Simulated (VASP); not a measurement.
# WSe2 in VASP: further runs

Runs on WSe2. Level: PBE+D3(BJ). Tasks: single point.

All numbers are computed with VASP 6.6.1; they aren't measurements. Logs are shortened: lines on timing, memory, paths and dates and some standing lists are left out, and cuts for length are marked.

## 1. The cell of the first run

The cell holds a slab with vacuum, 3 atoms: a = 3.286 Å, b = 3.286 Å, c = 32.000 Å, α = 90.00°, β = 90.00°, γ = 120.00°.

## 2. Single point, PBE+D3(BJ)

INCAR

```
SYSTEM = WSe2
  PREC = Accurate
  ENCUT = 400
  EDIFF = 1E-6
  ISMEAR = 0
  SIGMA = 0.1
  LREAL = .FALSE.
  LASPH = .TRUE.
  NELM = 120
  ALGO = Normal
  ISIF = 2
  LWAVE = .FALSE.
  LCHARG = .FALSE.
  LDIPOL = .TRUE.
  IDIPOL = 3
  DIPOL = 0.5 0.5 0.500
  GGA = PE
  IVDW = 12
  NBANDS = 20
  GGA_COMPAT = .FALSE.
  NELMDL = -8
```

KPOINTS

```
regular mesh
0
G
  6 6 1
  0 0 0
```

POSCAR

```
WSe2
1.0
    3.2857534021      0.0000000000      0.0000000000
   -1.6428767011      2.8455459168      0.0000000000
    0.0000000000      0.0000000000     32.0000000000
W Se
1 2
Direct
    0.0000000000      0.0000000000      0.5000000000
    0.3333333333      0.6666666667      0.5526360903
    0.3333333333      0.6666666667      0.4473639097
```

Potentials or basis: VASP PAW PBE potentials, release 64 (W_sv, Se).

The run is started by

```console
> cat potpaw_PBE.64/W_sv/POTCAR potpaw_PBE.64/Se/POTCAR > POTCAR
> mpirun -np 1 vasp_std > vasp.out
```

OUTCAR:

```text
SYSTEM = WSe2
   PREC = Accurate
   ENCUT = 400
   EDIFF = 1E-6
   ISMEAR = 0
   LREAL = .FALSE.
   LASPH = .TRUE.
   NELM = 120
   ISIF = 2
   GGA = PE
   IVDW = 12
   NELMDL = -8
 IVDW          = 12

 ion  position               nearest neighbor table
   1  0.000  0.000  0.500-   2 2.54   3 2.54   2 2.54   3 2.54   2 2.54   3 2.54
   2  0.333  0.667  0.553-   1 2.54   1 2.54   1 2.54
   3  0.333  0.667  0.447-   1 2.54   1 2.54   1 2.54

  LATTYP: Found a hexagonal cell.
 ALAT       =     3.2857534021
 C/A-ratio  =     9.7390144919

  Lattice vectors:

 A1 = (   3.2857534021,   0.0000000000,   0.0000000000)
 A2 = (  -1.6428767011,   2.8455459168,   0.0000000000)
 A3 = (   0.0000000000,   0.0000000000,  32.0000000000)

Analysis of symmetry for initial positions (statically):
=====================================================================
 Subroutine PRICEL returns:
 Original cell was already a primitive cell.

 Routine SETGRP: Setting up the symmetry group for a
 hexagonal supercell.

 Subroutine GETGRP returns: Found 12 space group operations
 (whereof 12 operations were pure point group operations)
 out of a pool of 24 trial point group operations.

The static configuration has the point symmetry D_3h.

Analysis of symmetry for dynamics (positions and initial velocities):
=====================================================================
 Subroutine PRICEL returns:
 Original cell was already a primitive cell.

 Routine SETGRP: Setting up the symmetry group for a
 hexagonal supercell.

 Subroutine GETGRP returns: Found 12 space group operations
 (whereof 12 operations were pure point group operations)
 out of a pool of 24 trial point group operations.

The dynamic configuration has the point symmetry D_3h.

 Subroutine INISYM returns: Found 12 space group operations
 (whereof 12 operations are pure point group operations),
 and found     1 'primitive' translations

----------------------------------------------------------------------------------------

                                     Primitive cell

  volume of cell :     299.1924

  direct lattice vectors                    reciprocal lattice vectors
     3.285753402  0.000000000  0.000000000     0.304344203  0.175713207  0.000000000
    -1.642876701  2.845545917  0.000000000     0.000000000  0.351426415  0.000000000
     0.000000000  0.000000000 32.000000000     0.000000000  0.000000000  0.031250000

  length of vectors
     3.285753402  3.285753402 32.000000000     0.351426415  0.351426415  0.031250000

  position of ions in fractional coordinates (direct lattice)
     0.000000000  0.000000000  0.500000000
     0.333333333  0.666666667  0.552636090
     0.333333333  0.666666667  0.447363910

  ion indices of the primitive-cell ions
   primitive index   ion index
                 1           1
                 2           2
                 3           3

----------------------------------------------------------------------------------------

 KPOINTS: regular mesh

Automatic generation of k-mesh.
 Grid dimensions read from file:
 generate k-points for:    6    6    1

 Generating k-lattice:

  Cartesian coordinates                     Fractional coordinates (reciprocal lattice)
     0.050724034  0.029285535  0.000000000     0.166666667  0.000000000  0.000000000
     0.000000000  0.058571069  0.000000000     0.000000000  0.166666667  0.000000000
     0.000000000  0.000000000  0.031250000     0.000000000  0.000000000  1.000000000

  Length of vectors
     0.058571069  0.058571069  0.031250000

  Shift w.r.t. Gamma in fractional coordinates (k-lattice)
     0.000000000  0.000000000  0.000000000

 Subroutine IBZKPT returns following result:
 ===========================================

 Found      7 irreducible k-points:

 Following reciprocal coordinates:
            Coordinates               Weight
  0.000000  0.000000  0.000000      1.000000
  0.166667  0.000000  0.000000      6.000000
  0.333333 -0.000000  0.000000      6.000000
  0.500000  0.000000  0.000000      3.000000
  0.166667  0.166667  0.000000      6.000000
  0.333333  0.166667  0.000000     12.000000
  0.333333  0.333333  0.000000      2.000000
   k-points           NKPTS =      7   k-points in BZ     NKDIM =      7   number of bands    NBANDS=     20
   number of dos      NEDOS =    301   number of ions     NIONS =      3
   total plane-waves  NPLWV = 120960
   dimension x,y,z NGX =    24 NGY =   24 NGZ =  210
   dimension x,y,z NGXF=    48 NGYF=   48 NGZF=  420
   ions per type =               1   2
   NGX,Y,Z   is equivalent  to a cutoff of  12.14, 12.14, 10.91 a.u.
   NGXF,Y,Z  is equivalent  to a cutoff of  24.29, 24.29, 21.82 a.u.
 SYSTEM =  WSe2
   PREC   = accura    normal or accurate (medium, high low for compatibility)
   ISTART =      0    job   : 0-new  1-cont  2-samecut
   ICHARG =      2    charge: 1-file 2-atom 10-const
   ISPIN  =      1    spin polarized calculation?
   LNONCOLLINEAR =      F non collinear calculations
   LSORBIT =      F    spin-orbit coupling
   LASPH  =      T    aspherical Exc in radial PAW
   ENCUT  =  400.0 eV  29.40 Ry    5.42 a.u.   5.36  5.36 52.18*2*pi/ulx,y,z
   NELM   =    120;   NELMIN=  2; NELMDL= -8     # of ELM steps
   EDIFF  = 0.1E-05   stopping-criterion for ELM
   LREAL  =      F    real-space projection
   EDIFFG = 0.1E-04   stopping-criterion for IOM
   NSW    =      0    number of steps for IOM
   IBRION =     -1    ionic relax: 0-MD 1-quasi-New 2-CG
   NFREE  =      0    steps in history (QN), initial steepest desc. (CG)
   ISIF   =      2    stress and relaxation
   ISYM   =      2    0-nonsym 1-usesym 2-fastsym
   POTIM  = 0.5000    time-step for ionic-motion
   TEBEG  =    0.0;   TEEND  =   0.0 temperature during run
   PSTRESS=    0.0 pullay stress
   NELECT =      26.0000    total number of electrons
   NUPDOWN=      -1.0000    fix difference up-down
   EMIN   =  10.00;   EMAX   =-10.00  energy-range for DOS
   EFERMI =   0.00;   METHOD = LEGACY
   ISMEAR =     0;   SIGMA  =   0.10  broadening in eV -4-tet -1-fermi 0-gaus
   EFERMI_NEDOS =   21; number of points for ismear=-14 and -15
   IALGO  =     38    algorithm
   IMIX   =      4    mixing-type and parameters
     AMIX     =   0.40;   BMIX     =  1.00
     AMIX_MAG =   1.60;   BMIX_MAG =  1.00
  volume/ion in A,a.u.               =      99.73       673.02
  Fermi-wavevector in a.u.,A,eV,Ry     =   0.725130  1.370297  7.154124  0.525813
  Thomas-Fermi vector in A             =   1.815774
   LORBIT       =      0    0 simple, 1 ext, 2 COOP (PROOUT), +10 PAW based schemes
   GGA     = PE    functional components
   LHFCALC =     F    Hartree Fock is set to
   AEXX    =    0.0000 exact exchange contribution
   IVDW    =    12    specifies the selected vdW correction
   LEPSILON=     F    determine dielectric tensor
   LRPA    =     F    only Hartree local field effects (RPA)
 non-spin polarized calculation
 Gauss-broadening in eV      SIGMA  =   0.10
  energy-cutoff  :      400.00
  volume of cell :      299.19
 maximum number of plane-waves:      5493
 NGX is ok and might be reduce to    24
   NGX = 11   NGY = 11   NGZ =105

 dipolmoment           0.000000      0.000000      0.000000 electrons x Angstroem

 number of electron      25.9999994 magnetization

 dipolmoment           0.000000      0.000000     -0.000000 electrons x Angstroem

 Free energy of the ion-electron system (eV)
  ---------------------------------------------------
  ext. energy  EPLUGINS =         0.00000000
  ---------------------------------------------------
  free energy    TOTEN  =       -21.60850751 eV

  energy without entropy =      -21.60850751  energy(sigma->0) =      -21.60850751

 E-fermi :  -2.1342     XC(G=0):  -2.5451

 val. band max:       -2.8171639817   @ k =   0.3333   0.3333   0.0000
 cond. band min:      -1.1627694501   @ k =   0.1667   0.1667   0.0000
 fundamental gap:      1.6543945316
 Fermi energy:        -2.1341718239

 k-point     1 :       0.0000    0.0000    0.0000
  band No.  band energies     occupation
      1     -76.8572      2.00000
      2     -41.1036      2.00000
      3     -40.9671      2.00000
      4     -40.9671      2.00000
      5     -17.6282      2.00000
      6     -16.3846      2.00000
[... 12 lines left out ...]
     19       1.8613      0.00000
     20       2.2378      0.00000

 k-point     2 :       0.1667    0.0000    0.0000
  band No.  band energies     occupation
      1     -76.8546      2.00000
      2     -41.0924      2.00000
      3     -41.0262      2.00000
      4     -40.9810      2.00000
      5     -17.2213      2.00000
      6     -16.1775      2.00000
[... 12 lines left out ...]
     19       2.3959      0.00000
     20       2.7930      0.00000

 k-point     3 :       0.3333   -0.0000    0.0000
  band No.  band energies     occupation
      1     -76.8494      2.00000
      2     -41.1426      2.00000
      3     -41.0698      2.00000
      4     -41.0087      2.00000
      5     -16.2433      2.00000
      6     -15.6921      2.00000
[... 12 lines left out ...]
     19       3.7240      0.00000
     20       3.7356      0.00000

 k-point     4 :       0.5000    0.0000    0.0000
  band No.  band energies     occupation
      1     -76.8468      2.00000
      2     -41.1999      2.00000
      3     -41.0585      2.00000
      4     -41.0225      2.00000
      5     -15.6076      2.00000
      6     -15.3976      2.00000
[... 12 lines left out ...]
     19       4.2399      0.00000
     20       4.2475      0.00000

 k-point     5 :       0.1667    0.1667    0.0000
  band No.  band energies     occupation
      1     -76.8507      2.00000
      2     -41.1028      2.00000
      3     -41.0755      2.00000
      4     -41.0129      2.00000
      5     -16.5196      2.00000
      6     -15.8236      2.00000
[... 12 lines left out ...]
     19       3.3903      0.00000
     20       3.8213      0.00000

 k-point     6 :       0.3333    0.1667    0.0000
  band No.  band energies     occupation
      1     -76.8468      2.00000
      2     -41.1707      2.00000
      3     -41.0585      2.00000
      4     -41.0524      2.00000
      5     -15.6381      2.00000
      6     -15.3929      2.00000
[... 12 lines left out ...]
     19       4.6517      0.00000
     20       4.9102      0.00000

 k-point     7 :       0.3333    0.3333    0.0000
  band No.  band energies     occupation
      1     -76.8455      2.00000
      2     -41.1414      2.00000
      3     -41.1180      2.00000
      4     -41.0528      2.00000
      5     -15.3083      2.00000
      6     -15.2191      2.00000
[... 12 lines left out ...]
     19       3.6593      0.00000
     20       5.8201      0.00000

------------------------ aborting loop because EDIFF is reached ----------------------------------------

 vacuum level on the upper side and lower side of the slab       (xc-potential included)        -0.006        -0.006

 Edisp (eV)   -1.01157

 E8    (eV) :    -0.4806

  FORCE on cell =-STRESS in cart. coord.  units (eV):
  Direction    XX          YY          ZZ          XY          YZ          ZX
  --------------------------------------------------------------------------------------
  -------------------------------------------------------------------------------------
  Total       0.09063     0.09063     0.15742    -0.00000     0.00000    -0.00000
  in kB       0.48531     0.48531     0.84301    -0.00000     0.00000    -0.00000
  external pressure =        0.60 kB  Pullay stress =        0.00 kB

 VOLUME and BASIS-vectors are now :
 -----------------------------------------------------------------------------
  energy-cutoff  :      400.00
  volume of cell :      299.19
      direct lattice vectors                 reciprocal lattice vectors
     3.285753402  0.000000000  0.000000000     0.304344203  0.175713207  0.000000000
    -1.642876701  2.845545917  0.000000000     0.000000000  0.351426415  0.000000000
     0.000000000  0.000000000 32.000000000     0.000000000  0.000000000  0.031250000

 POSITION                                       TOTAL-FORCE (eV/Angst)
 -----------------------------------------------------------------------------------
      0.00000      0.00000     16.00000         0.000000      0.000000      0.000000
     -0.00000      1.89703     17.68435         0.000000      0.000000      0.054288
     -0.00000      1.89703     14.31565         0.000000     -0.000000     -0.054288
 -----------------------------------------------------------------------------------
    total drift:                                0.000000     -0.000000     -0.000000

  FREE ENERGIE OF THE ION-ELECTRON SYSTEM (eV)
  ---------------------------------------------------
  free  energy   TOTEN  =       -22.6200805934 eV

  energy  without entropy=      -22.6200805934  energy(sigma->0) =      -22.62008059

 vacuum level on the upper side and lower side of the slab         2.235         2.235
```

Wall time 50 s (1 thread of Intel Xeon Platinum 8375C at 2.90GHz (Ice Lake), shared host); peak memory 0.34 GiB.

What came out:

* Free energy: -22.6201 eV
* Largest force: 0.054 eV/Å
* Band gap on the k mesh: 1.65 eV, indirect (least direct gap 1.67 eV)
* Dispersion energy per atom: -0.337 eV

Forces in eV/Å, atoms in the order of the input:
```
W    0.000  0.000  0.000
Se   0.000  0.000  0.054
Se   0.000  0.000 -0.054
```

Levels at points of the mesh, in eV from the valence-band top:
```tsv
k point	band 10	band 11	band 12	band 13	band 14	band 15	band 16	band 17
(0.00, 0.00, 0.00)	-2.26	-1.17	-1.17	-0.42	2.99	2.99	3.15	3.15
(0.50, 0.00, 0.00)	-2.96	-2.20	-1.02	-0.87	2.47	2.80	3.71	4.42
```

Caveat: spin-orbit coupling is left out, which moves the levels of the heavy elements.

## 3. Single point, PBE+D3(BJ)

INCAR

```
ALGO = Normal
DIPOL = 0.5 0.5 0.500
EDIFF = 1E-6
ENCUT = 400
GGA = PE
GGA_COMPAT = False
IDIPOL = 3
ISIF = 2
ISMEAR = 0
IVDW = 12
LASPH = True
LCHARG = False
LDIPOL = True
LREAL = False
LWAVE = False
NBANDS = 20
NELM = 120
NELMDL = -8
PREC = Accurate
SIGMA = 0.02
```

KPOINTS

```
k-points
0
Gamma
  9 9 1
```

POSCAR is that of step 2.

Potentials or basis: VASP PAW PBE potentials, release 64 (W_sv, Se).

The run is started by

```console
> cat potpaw_PBE.64/W_sv/POTCAR potpaw_PBE.64/Se/POTCAR > POTCAR
> mpirun -np 1 vasp_std > vasp.out
```

It took 77 s on 1 thread of Intel Xeon Platinum 8375C at 2.90GHz (Ice Lake), shared host; peak memory 0.35 GiB.

The run converged. Its results:

```yaml
Free_energy: -22.6225 eV
Largest_force: 0.052 eV/Å
Band_gap_on_the_k_mesh: 1.67 eV, direct
Dispersion_energy_per_atom: -0.337 eV
```

Forces in eV/Å, atoms in the order of the input:
```
W    0.000  0.000  0.000
Se   0.000  0.000  0.052
Se   0.000  0.000 -0.052
```

Levels at points of the mesh, in eV from the valence-band top:
```
           k point  band 9  band 10  band 11  band 12  band 13  band 14  band 15  band 16  band 17  band 18
(0.00, 0.00, 0.00)   -2.30    -2.26    -1.17    -1.17    -0.42     2.99     2.99     3.15     3.15     4.26
```

Caveat: spin-orbit coupling is left out, which moves the levels of the heavy elements.
